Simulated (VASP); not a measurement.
Input of a VASP 6.6.1 run:

INCAR

```
PREC = Accurate
ENCUT = 520
EDIFF = 1E-7
ISMEAR = -1
SIGMA = 0.03
LREAL = F
LASPH = T
NELM = 80
ALGO = Normal
ISIF = 2
LWAVE = F
LCHARG = F
GGA = PE
NBANDS = 28
```

File KPOINTS:

```
regular mesh
0
Gamma
  7 7 7
```

The input POSCAR:

```
BaTiO3
1.0
    3.9998000000      0.0599970000      0.0599970000
    0.0599970000      3.9998000000      0.0599970000
    0.0602700000      0.0602700000      4.0180000000
Ba Ti O
1 1 3
Direct
    0.0000000000      0.0000000000      0.0000000000
    0.5000000000      0.5000000000      0.5000000000
    0.5000000000      0.5000000000      0.0000000000
    0.5000000000      0.0000000000      0.5000000000
    0.0000000000      0.5000000000      0.5000000000
```

Potentials or basis: VASP PAW PBE potentials, release 64 (Ba_sv, Ti_sv, O).

The run is started by

```console
$ cat potpaw_PBE.64/Ba_sv/POTCAR potpaw_PBE.64/Ti_sv/POTCAR potpaw_PBE.64/O/POTCAR > POTCAR
$ mpirun -np 1 vasp_std > vasp.out
```

Estimate the pressure.

3.7 GPa.

Estimate the band gap on the k mesh.

1.70 eV (least direct gap 1.72 eV).

Stress tensor (GPa, compression positive):
```
 4.01 -3.72 -3.71
-3.72  4.01 -3.71
-3.71 -3.71  3.14
```

Caveat: the cell differs from its parent crystal (equal xy, yz and zx shear strains of +3 %); the cell stands under pressure; spin-orbit coupling is left out, which moves the levels of the heavy elements. A k mesh can miss the band edges.

Cost: the PBE single point behind this (5 atoms in its input) took 4.4 min of wall time on one MPI rank of virtual AMD Turin. The host was shared with other jobs.
